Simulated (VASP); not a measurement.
Input of a VASP 6.6.1 run:

File INCAR:

```
PREC     = Accurate       # precision mode
ENCUT    = 520            # plane-wave cutoff, eV
EDIFF    = 1E-6           # SCF threshold, eV
ISMEAR   = 0              # smearing method
SIGMA    = 0.01           # smearing width, eV
LREAL    = F              # projectors in reciprocal space
LASPH    = T              # aspherical terms in the spheres
NELM     = 120            # most SCF steps
ALGO     = Normal         # electronic algorithm
ISIF     = 2              # what is computed and relaxed
LWAVE    = F              # write WAVECAR
LCHARG   = F              # write CHGCAR
GGA      = PE             # functional
NELECT   = 208.0        
NBANDS   = 122            # bands
GGA_COMPAT= F
```

Contents of KPOINTS:

```
Automatic mesh
0
Gamma
  1 1 1
  0.25 0.25 0.25
```

Contents of POSCAR:

```
Sn8ClO15
1.0
    4.8274600320      4.8274600320      0.0000000000
   -4.8274600320      4.8274600320      0.0000000000
    0.0000000000      0.0000000000      6.4759066843
Sn O Cl
8 15 1
Direct
   -0.0184356412      0.5025004392      0.2325766827
    0.4991713857      0.0083057990      0.2495774072
   -0.0030553817      0.0009149073      0.0005232450
    0.4864271068      0.5013342500      0.0003276603
   -0.0198294682      0.5028139560      0.7684939593
    0.4999451769      0.0079754204      0.7513070864
   -0.0042156180     -0.0021383167      0.5006033918
    0.5425228278      0.5238560601      0.5001067319
    0.0141917802      0.8040771341      0.2496946088
    0.5295336849      0.3162111465      0.2525118307
   -0.0241312969      0.1943266700      0.2481037146
    0.4854521226      0.6986344205      0.2490890641
    0.3042362332      0.0235546741      0.0000331067
    0.7899601532      0.5260212039      0.0010062872
    0.1842411870      0.4855169279     -0.0003521468
    0.6908926198     -0.0120092262      0.0008028348
    0.0134903371      0.8040166469      0.7516029069
    0.5285554701      0.3157663879      0.7481671568
   -0.0272202920      0.1943142004      0.7530167348
    0.4879654529      0.6983193484      0.7515602388
    0.3037807910      0.0069130204      0.5007076256
    0.8294513737      0.5276720023      0.5004440095
    0.6908308065     -0.0175448261      0.5001147320
    0.2137060418      0.4163272252      0.5011814862
```

Potentials or basis: VASP PAW PBE potentials, release 64 (Sn_d, O, Cl).

Run with:

```sh
$ cat potpaw_PBE.64/Sn_d/POTCAR potpaw_PBE.64/O/POTCAR potpaw_PBE.64/Cl/POTCAR > POTCAR
$ mpirun -np 1 vasp_std > vasp.out
```

**Question.** Predict the largest force.

**Answer.** 0.054 eV/Å.

Forces in eV/Å, atoms in the order of the input:
```
Sn  -0.005  0.021  0.034
Sn   0.010 -0.004  0.001
Sn   0.005 -0.012  0.002
Sn  -0.010  0.009 -0.010
Sn   0.032 -0.001 -0.030
Sn  -0.004  0.008 -0.006
Sn  -0.002 -0.009  0.002
Sn  -0.015 -0.039 -0.003
O    0.003 -0.016 -0.006
O    0.003 -0.042  0.027
O   -0.022 -0.002  0.000
O    0.009  0.000  0.000
O   -0.003 -0.007  0.009
O   -0.031 -0.032  0.013
O    0.030  0.029  0.035
O   -0.001  0.005  0.006
O   -0.008  0.011 -0.011
O    0.003  0.015 -0.021
O    0.017  0.042 -0.011
O   -0.037  0.000  0.013
O    0.001  0.006  0.004
O    0.024  0.010 -0.039
O    0.003  0.004 -0.004
Cl  -0.002  0.003 -0.002
```

Caveat: the cell carries a net charge on a neutralising background, which shifts energy and pressure.

The PBE single point behind this (24 atoms in its input) took 6.8 min of wall time on one MPI rank of Intel Xeon 8481C. The host was shared, so the time is rough.
